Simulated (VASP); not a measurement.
# ZnSe in VASP: a series of runs, part 2 of 2

VASP 6.6.1.

### Step 3. Single point, PBE+D3(BJ)

This run uses another cell than the first one.

File INCAR:

```
SYSTEM = ZnSe
ALGO = Normal
DIPOL = 0.5 0.5 0.296
EDIFF = 1E-7
ENCUT = 520
GGA = PE
IDIPOL = 3
ISIF = 2
ISMEAR = 0
IVDW = 12
LASPH = .TRUE.
LCHARG = .TRUE.
LDIPOL = .TRUE.
LELF = .TRUE.
LREAL = .FALSE.
LVACPOTAV = .TRUE.
LVHAR = .TRUE.
LWAVE = .FALSE.
NBANDS = 26
NELM = 100
PREC = Accurate
SIGMA = 0.1
```

File KPOINTS:

```
k-points
0
G
  6 6 1
  0 0 0
```

File POSCAR:

```
ZnSe
1.0
    4.0380737740     -0.0000002982      0.0000000000
   -2.0190366287      3.4970746197      0.0000000000
    0.0000000000      0.0000000000     32.1017444800
Zn Se
2 2
Direct
    0.3333333333      0.6666666667      0.2424045221
    0.6666666667      0.3333333333      0.3494636243
    0.0000000000      0.0000000000      0.2299442511
    0.0000000000      0.0000000000      0.3619238953
```

Potentials or basis: VASP PAW PBE potentials, release 64 (Zn, Se).

Command:

```console
$ cat potpaw_PBE.64/Zn/POTCAR potpaw_PBE.64/Se/POTCAR > POTCAR
$ mpirun -np 1 vasp_std > vasp.out
```

OUTCAR:

```text
SYSTEM = ZnSe
   EDIFF = 1E-7
   ENCUT = 520
   GGA = PE
   ISIF = 2
   ISMEAR = 0
   IVDW = 12
   LASPH = .TRUE.
   LREAL = .FALSE.
   NELM = 100
   PREC = Accurate
 IVDW          = 12

 ion  position               nearest neighbor table
   1  0.333  0.667  0.242-   3 2.37   3 2.37   3 2.37
   2  0.667  0.333  0.349-   4 2.37   4 2.37   4 2.37
   3  0.000  0.000  0.230-   1 2.37   1 2.37   1 2.37
   4  0.000  0.000  0.362-   2 2.37   2 2.37   2 2.37

  LATTYP: Found a hexagonal cell.
 ALAT       =     4.0380737740
 C/A-ratio  =     7.9497667147

  Lattice vectors:

 A1 = (   4.0380737740,  -0.0000002982,   0.0000000000)
 A2 = (  -2.0190366287,   3.4970746197,   0.0000000000)
 A3 = (   0.0000000000,   0.0000000000,  32.1017444800)

Analysis of symmetry for initial positions (statically):
=====================================================================
 Subroutine PRICEL returns:
 Original cell was already a primitive cell.

 Routine SETGRP: Setting up the symmetry group for a
 hexagonal supercell.

 Subroutine GETGRP returns: Found 12 space group operations
 (whereof  6 operations were pure point group operations)
 out of a pool of 24 trial point group operations.

The static configuration has the point symmetry C_3v.
 The point group associated with its full space group is D_3d.

Analysis of symmetry for dynamics (positions and initial velocities):
=====================================================================
 Subroutine PRICEL returns:
 Original cell was already a primitive cell.

 Routine SETGRP: Setting up the symmetry group for a
 hexagonal supercell.

 Subroutine GETGRP returns: Found 12 space group operations
 (whereof  6 operations were pure point group operations)
 out of a pool of 24 trial point group operations.

The dynamic configuration has the point symmetry C_3v.
 The point group associated with its full space group is D_3d.

 Subroutine INISYM returns: Found 12 space group operations
 (whereof  6 operations are pure point group operations),
 and found     1 'primitive' translations

----------------------------------------------------------------------------------------

                                     Primitive cell

  volume of cell :     453.3230

  direct lattice vectors                    reciprocal lattice vectors
     4.038073774 -0.000000298  0.000000000     0.247642836  0.142976634  0.000000000
    -2.019036629  3.497074620  0.000000000     0.000000021  0.285953304  0.000000000
     0.000000000  0.000000000 32.101744480     0.000000000  0.000000000  0.031150955

  length of vectors
     4.038073774  4.038073774 32.101744480     0.285953304  0.285953304  0.031150955

  position of ions in fractional coordinates (direct lattice)
     0.333333333  0.666666667  0.242404522
     0.666666667  0.333333333  0.349463624
     0.000000000  0.000000000  0.229944251
     0.000000000  0.000000000  0.361923895

  ion indices of the primitive-cell ions
   primitive index   ion index
                 1           1
                 2           2
                 3           3
                 4           4

[... 26 lines left out ...]
 Following reciprocal coordinates:
            Coordinates               Weight
  0.000000  0.000000  0.000000      1.000000
  0.166667  0.000000  0.000000      6.000000
  0.333333  0.000000  0.000000      6.000000
  0.500000  0.000000  0.000000      3.000000
  0.166667  0.166667  0.000000      6.000000
  0.333333  0.166667  0.000000     12.000000
  0.333333  0.333333  0.000000      2.000000
   k-points           NKPTS =      7   k-points in BZ     NKDIM =      7   number of bands    NBANDS=     26
   number of dos      NEDOS =    301   number of ions     NIONS =      4
   total plane-waves  NPLWV = 216000
   dimension x,y,z NGX =    30 NGY =   30 NGZ =  240
   dimension x,y,z NGXF=    60 NGYF=   60 NGZF=  480
   ions per type =               2   2
   NGX,Y,Z   is equivalent  to a cutoff of  12.35, 12.35, 12.43 a.u.
   NGXF,Y,Z  is equivalent  to a cutoff of  24.70, 24.70, 24.86 a.u.
 SYSTEM =  ZnSe
   PREC   = accura    normal or accurate (medium, high low for compatibility)
   ISTART =      0    job   : 0-new  1-cont  2-samecut
   ICHARG =      2    charge: 1-file 2-atom 10-const
   ISPIN  =      1    spin polarized calculation?
   LNONCOLLINEAR =      F non collinear calculations
   LSORBIT =      F    spin-orbit coupling
   LASPH  =      T    aspherical Exc in radial PAW
   ENCUT  =  520.0 eV  38.22 Ry    6.18 a.u.   7.51  7.51 59.69*2*pi/ulx,y,z
   NELM   =    100;   NELMIN=  2; NELMDL= -5     # of ELM steps
   EDIFF  = 0.1E-06   stopping-criterion for ELM
   LREAL  =      F    real-space projection
   EDIFFG = 0.1E-05   stopping-criterion for IOM
   NSW    =      0    number of steps for IOM
   IBRION =     -1    ionic relax: 0-MD 1-quasi-New 2-CG
   NFREE  =      0    steps in history (QN), initial steepest desc. (CG)
   ISIF   =      2    stress and relaxation
   ISYM   =      2    0-nonsym 1-usesym 2-fastsym
   POTIM  = 0.5000    time-step for ionic-motion
   TEBEG  =    0.0;   TEEND  =   0.0 temperature during run
   PSTRESS=    0.0 pullay stress
   NELECT =      36.0000    total number of electrons
   NUPDOWN=      -1.0000    fix difference up-down
   EMIN   =  10.00;   EMAX   =-10.00  energy-range for DOS
   EFERMI =   0.00;   METHOD = LEGACY
   ISMEAR =     0;   SIGMA  =   0.10  broadening in eV -4-tet -1-fermi 0-gaus
   EFERMI_NEDOS =   21; number of points for ismear=-14 and -15
   IALGO  =     38    algorithm
   IMIX   =      4    mixing-type and parameters
     AMIX     =   0.40;   BMIX     =  1.00
     AMIX_MAG =   1.60;   BMIX_MAG =  1.00
  volume/ion in A,a.u.               =     113.33       764.79
  Fermi-wavevector in a.u.,A,eV,Ry     =   0.703677  1.329756  6.737070  0.495161
  Thomas-Fermi vector in A             =   1.788712
   LORBIT       =      0    0 simple, 1 ext, 2 COOP (PROOUT), +10 PAW based schemes
   GGA     = PE    functional components
   LHFCALC =     F    Hartree Fock is set to
   AEXX    =    0.0000 exact exchange contribution
   IVDW    =    12    specifies the selected vdW correction
   LEPSILON=     F    determine dielectric tensor
   LRPA    =     F    only Hartree local field effects (RPA)
 non-spin polarized calculation
 Gauss-broadening in eV      SIGMA  =   0.10
  energy-cutoff  :      520.00
  volume of cell :      453.32
 maximum number of plane-waves:     12289
   NGX = 15   NGY = 15   NGZ =119

 dipolmoment           0.000000      0.000000     -0.000000 electrons x Angstroem

 number of electron      36.0000030 magnetization

 dipolmoment           0.000000      0.000000      0.000000 electrons x Angstroem

 Free energy of the ion-electron system (eV)
  ---------------------------------------------------
  ext. energy  EPLUGINS =         0.00000000
  ---------------------------------------------------
  free energy    TOTEN  =       -11.01463837 eV

  energy without entropy =      -11.01463837  energy(sigma->0) =      -11.01463837

 E-fermi :  -4.1068     XC(G=0):  -2.3255

 val. band max:       -4.5977079487   @ k =   0.3333   0.3333   0.0000
 cond. band min:      -2.9705821712   @ k =   0.0000   0.0000   0.0000
 fundamental gap:      1.6271257775
 Fermi energy:        -4.1068261266

 k-point     1 :       0.0000    0.0000    0.0000
  band No.  band energies     occupation
      1     -17.0441      2.00000
      2     -16.9574      2.00000
      3     -11.0819      2.00000
      4     -11.0819      2.00000
      5     -11.0795      2.00000
      6     -11.0795      2.00000
[... 192 lines left out ...]
     25       3.2226      0.00000
     26       4.0369      0.00000

------------------------ aborting loop because EDIFF is reached ----------------------------------------

 vacuum level on the upper side and lower side of the slab       (xc-potential included)        -0.114        -0.113

 Edisp (eV)   -0.77894

 E8    (eV) :    -0.3385

  FORCE on cell =-STRESS in cart. coord.  units (eV):
  Direction    XX          YY          ZZ          XY          YZ          ZX
  --------------------------------------------------------------------------------------
  -------------------------------------------------------------------------------------
  Total       0.17286     0.17286     0.01761     0.00000     0.00000     0.00000
  in kB       0.61094     0.61094     0.06223     0.00000     0.00000     0.00000
  external pressure =        0.43 kB  Pullay stress =        0.00 kB

 VOLUME and BASIS-vectors are now :
 -----------------------------------------------------------------------------
  energy-cutoff  :      520.00
  volume of cell :      453.32
      direct lattice vectors                 reciprocal lattice vectors
     4.038073774 -0.000000298  0.000000000     0.247642836  0.142976634  0.000000000
    -2.019036629  3.497074620  0.000000000     0.000000021  0.285953304  0.000000000
     0.000000000  0.000000000 32.101744480     0.000000000  0.000000000  0.031150955

 POSITION                                       TOTAL-FORCE (eV/Angst)
 -----------------------------------------------------------------------------------
      0.00000      2.33138      7.78161        -0.000000      0.000000      0.012910
      2.01904      1.16569     11.21839         0.000000     -0.000000     -0.012910
      0.00000      0.00000      7.38161         0.000000     -0.000000     -0.014674
      0.00000      0.00000     11.61839        -0.000000      0.000000      0.014674
 -----------------------------------------------------------------------------------
    total drift:                               -0.000000      0.000000      0.000027

  FREE ENERGIE OF THE ION-ELECTRON SYSTEM (eV)
  ---------------------------------------------------
  free  energy   TOTEN  =       -11.7935739432 eV

  energy  without entropy=      -11.7935739432  energy(sigma->0) =      -11.79357394

 vacuum level on the upper side and lower side of the slab         1.499         1.499
```

OSZICAR:

```text
N       E                     dE             d eps       ncg     rms          rms(c)
DAV:   1     0.205489091790E+03    0.20549E+03   -0.13009E+04   372   0.103E+03
DAV:   2     0.142277209477E+02   -0.19126E+03   -0.18498E+03   484   0.226E+02
DAV:   3    -0.110536369228E+02   -0.25281E+02   -0.25124E+02   416   0.789E+01
[... 14 lines left out ...]
DAV:  18    -0.110146339361E+02   -0.36781E-05   -0.11365E-07   366   0.405E-03    0.641E-04
DAV:  19    -0.110146368641E+02   -0.29280E-05   -0.87613E-08   340   0.103E-03    0.273E-04
DAV:  20    -0.110146376017E+02   -0.73754E-06   -0.11682E-08   342   0.154E-03    0.158E-04
DAV:  21    -0.110146383080E+02   -0.70639E-06   -0.13045E-08   306   0.681E-04    0.120E-04
DAV:  22    -0.110146383747E+02   -0.66617E-07    0.12931E-09   324   0.292E-04
   1 F= -.11793574E+02 E0= -.11793574E+02  d E =-.107476E-12
```

stdout:

```text
POSCAR found type information on POSCAR ZnSe
 POSCAR found :  2 types and       4 ions
 scaLAPACK will be used
 LDA part: xc-table for (Slater+PW92), standard interpolation
 POSCAR, INCAR and KPOINTS ok, starting setup
 FFT: planning ... GRIDC
 FFT: planning ... GRID_SOFT
 FFT: planning ... GRID
 WAVECAR not read
 entering main loop
```

Wall time 2.6 min (1 thread of Intel Xeon Platinum 8488C (Sapphire Rapids), shared host); peak memory 0.47 GiB.

What came out:

```yaml
Free_energy: -11.7936 eV
Largest_force: 0.015 eV/Å
Band_gap_on_the_k_mesh: 1.63 eV (least direct gap 1.70 eV)
Dispersion_energy_per_atom: -0.195 eV
Ionisation_potential_of_the_upper_face: 6.10 eV
```

Forces in eV/Å, atoms in the order of the input:
```
Zn   0.000  0.000  0.013
Zn   0.000  0.000 -0.013
Se   0.000  0.000 -0.015
Se   0.000  0.000  0.015
```

Levels at points of the mesh, in eV from the valence-band top:
| k point | band 16 | band 17 | band 18 | band 19 | band 20 | band 21 |
| --- | --- | --- | --- | --- | --- | --- |
| (0.00, 0.00, 0.00) | -0.13 | -0.08 | -0.08 | 1.63 | 2.18 | 5.24 |
| (0.50, 0.00, 0.00) | -1.41 | -0.89 | -0.17 | 2.89 | 3.06 | 3.84 |

### Step 4. Single point, PBE+D3(BJ)

This run uses another cell than the first one.

File INCAR:

```
SYSTEM = ZnSe
  PREC = Accurate
  ENCUT = 520
  EDIFF = 1E-6
  ISMEAR = 0
  SIGMA = 0.02
  LREAL = .FALSE.
  LASPH = .TRUE.
  NELM = 80
  ALGO = Normal
  ISIF = 2
  LWAVE = .FALSE.
  LCHARG = .TRUE.
  LDIPOL = .TRUE.
  IDIPOL = 3
  DIPOL = 0.5 0.5 0.296
  GGA = PE
  IVDW = 12
  LELF = .TRUE.
  LVHAR = .TRUE.
  LVACPOTAV = .TRUE.
  NBANDS = 26
```

File KPOINTS:

```
Automatic mesh
0
G
  12 12 1
  0 0 0
```

File POSCAR:

```
ZnSe
1.0
    4.0374692284     -0.0000002982      0.0000000000
   -2.0187343560      3.4965510679      0.0000000000
    0.0000000000      0.0000000000     32.1017444800
Zn Se
2 2
Direct
    0.3333333333      0.6666666667      0.2423774657
    0.6666666667      0.3333333333      0.3494906807
    0.0000000000      0.0000000000      0.2299075671
    0.0000000000      0.0000000000      0.3619605793
```

Command:

```console
$ cat potpaw_PBE.64/Zn/POTCAR potpaw_PBE.64/Se/POTCAR > POTCAR
$ mpirun -np 1 vasp_std > vasp.out
```

Wall time 5.3 min (1 thread of Intel Xeon Platinum 8488C (Sapphire Rapids), shared host); peak memory 0.57 GiB.

The run converged. Its results:

```
Free energy                : -11.8041 eV
Largest force              : 0.011 eV/Å
Band gap on the k mesh     : 1.63 eV (least direct gap 1.71 eV)
Dispersion energy per atom : -0.195 eV
```

Forces on the atoms (eV/Å):
```
Zn   0.000  0.000  0.011
Zn   0.000  0.000 -0.011
Se   0.000  0.000 -0.011
Se   0.000  0.000  0.011
```

Levels at points of the mesh, in eV from the valence-band top:
```
           k point  band 15  band 16  band 17  band 18  band 19  band 20  band 21  band 22
(0.00, 0.00, 0.00)    -0.13    -0.13    -0.08    -0.08     1.63     2.19     5.25     5.73
(0.50, 0.00, 0.00)    -1.54    -1.41    -0.89    -0.17     2.90     3.06     3.85     5.30
```

### Step 5. The runs side by side

| cell | k mesh | smearing | gap on the mesh (eV) | largest force (eV/Å) |
| --- | --- | --- | --- | --- |
| a = 4.183, b = 4.183, c = 19.000 Å, angles 90.0, 90.0, 120.0°, 4 atoms, atomic positions A | 6 × 6 × 1 | gaussian 0.1 eV | 0.89 | 0.03 |
| a = 4.038, b = 4.038, c = 32.102 Å, angles 90.0, 90.0, 120.0°, 4 atoms, atomic positions B | 6 × 6 × 1 | gaussian 0.1 eV | 1.63 | 0.01 |
| a = 4.037, b = 4.037, c = 32.102 Å, angles 90.0, 90.0, 120.0°, 4 atoms, atomic positions C | 12 × 12 × 1 | gaussian 0.02 eV | 1.63 | 0.01 |

Alike in all rows: task single point; level PBE+D3(BJ); potentials or basis VASP PAW PBE potentials, release 64 (Zn, Se); no spin polarisation; cutoff (eV) 520.

Absolute energies hang on the potentials; compare differences alone.
